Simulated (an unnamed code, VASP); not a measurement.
# CoSn in VASP and in the unnamed code

```
Co Sn
1.0
     5.24070    0.00000    0.00000
    -2.62035    4.53858    0.00000
     0.00000    0.00000    4.18608
Co Sn
3 3
Direct
  0.00000 0.50000 0.00000
  0.50000 0.50000 0.00000
  0.50000 0.00000 0.00000
  0.66667 0.33333 0.50000
  0.33333 0.66667 0.50000
  0.00000 0.00000 0.00000
```

Alike in both runs: task relaxation of cell and atoms; functional PBE; dispersion D3(BJ); k mesh 9 × 9 × 8; occupations fermi-dirac, width 0.15 eV; no spin polarisation.

```csv
,VASP,unnamed code
version,VASP 6.6.1,unnamed code
potentials or method,"VASP PAW PBE potentials, release 64 (Co, Sn_d)","scalar-relativistic, plane waves, PAW"
plane-wave cutoff (eV),600,420
valence electrons in the cell,69,93
```

```csv
,VASP,unnamed code,unnamed code less VASP
"gap on the k mesh at the Fermi level, each at its own relaxed structure (eV)",none,none,-
relaxed volume (Å³/atom),16.63,16.64,+0.009
relaxed length of the cell vector where the two differ most in proportion (Å),4.208,4.210,+0.0021
```

A gap of «none» marks a metal or a gap that the smearing closes. VASP's potentials hold 69 valence electrons a cell and the unnamed code's 93, so a difference there can come from the potentials and not from the codes.

Cost of the runs:

- unnamed code: 20 s of wall time on 2 threads of an Intel Xeon 6975P-C (Granite Rapids), started by `dft run input.yaml --threads 2 --pin off --max-ram 5120MiB --backend cpu --events-out ev --progress --plain --runs-dir out`.

Each time is that of a single run on a shared host, so it is rough. The unnamed code's time covers its whole relaxation, of 4 steps. The unnamed code was a development build.
